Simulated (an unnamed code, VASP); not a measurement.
GaN: VASP beside the unnamed code

INCAR

```
PREC = Accurate
ENCUT = 600
EDIFF = 1E-6
ISMEAR = 0
SIGMA = 0.1
LREAL = F
LASPH = T
NELM = 150
ALGO = Normal
ISIF = 3
LWAVE = F
LCHARG = F
ISPIN = 2
MAGMOM = 0 0 1 1
LORBIT = 11
GGA = PE
IBRION = 2
NSW = 90
EDIFFG = -0.04
```

The input KPOINTS:

```
regular mesh
0
Gamma
  6 6 6
```

File POSCAR:

```
GaN
1.0
    0.0000000000      3.2195797800      3.2195797800
    3.2195797800      0.0000000000      3.2195797800
    3.2195797800      3.2195797800      0.0000000000
Ga N
2 2
Direct
    0.0000000000      0.0000000000      0.0000000000
    0.2500000000      0.2500000000      0.2500000000
    0.7500000000      0.7500000000      0.7500000000
    0.5000000000      0.5000000000      0.5000000000
```

Input for the unnamed code:

```yaml
crystal:
  lattice:
    - [0.0, 3.21957978, 3.21957978]
    - [3.21957978, 0.0, 3.21957978]
    - [3.21957978, 3.21957978, 0.0]
  atoms:
    - { symbol: Ga, position: [0.0, 0.0, 0.0] }
    - { symbol: Ga, position: [0.25, 0.25, 0.25] }
    - { symbol: "N", position: [0.75, 0.75, 0.75], spin: 1.0 }
    - { symbol: "N", position: [0.5, 0.5, 0.5], spin: 1.0 }
basis:
  ecutwfc: 420
kpoints:
  mp_grid: { grid: [6, 6, 6] }
hamiltonian:
  xc: pbe
scf:
  occupations: { method: gaussian, width: 0.1 }
  lower_state_search: "off"
output:
  forces: true
  stress: true
  eigenvalues: true
  populations: true
magnetization:
  spin_polarized: true
relax:
  adjacent_minimum: "off"
  f_tol: 0.04
  max_steps: 70
  cell: { stress_tol: 0.4 }
```

Alike in both runs: task relaxation of cell and atoms; functional PBE; k mesh 6 × 6 × 6; occupations gaussian, width 0.1 eV; collinear spin.

```csv
,VASP,unnamed code
version,VASP 6.6.1,unnamed code
potentials or method,"VASP PAW PBE potentials, release 64 (Ga_d, N), cutoff 600 eV","scalar-relativistic, plane waves, PAW"
valence electrons in the cell,36,36
```

The unnamed code gave:

| Quantity | Value |
| --- | --- |
| gap on the k mesh at the Fermi level, each at its own relaxed structure (eV) | none |
| net moment per atom (μB) | 0.07 |
| size of the moment on the site where the two differ most (μB) | 0.13 |
| relaxed volume (Å³/atom) | 11.93 |
| relaxed cell length with the largest relative difference (Å) | 4.071 |

Problem. Estimate VASP's values.

Solution. gap on the k mesh at the Fermi level, each at its own relaxed structure (eV): none; net moment per atom (μB): 0.00; size of the moment on the site where the two differ most (μB): 0.00; relaxed volume (Å³/atom): 11.93; relaxed cell length with the largest relative difference (Å): 4.071.

Site moments also hang on the region over which each program counts them. A gap of «none» marks a metal or a gap that the smearing closes.

Noted on VASP's run: the volume moved by over 15 %.

Cost of the runs:

- unnamed code: 38 s of wall time on 1 thread of an Intel Xeon Platinum 8259CL (Skylake/Cascade Lake), started by `dft run input.yaml --threads 1 --pin off --max-ram 2560MiB --backend cpu --events-out ev --progress --plain --runs-dir out`.

Each run was timed once on a host shared with other jobs, which can slow it. The unnamed code's time covers its whole relaxation, of 8 steps. The unnamed code was a development build. These times show the scale of the cost.
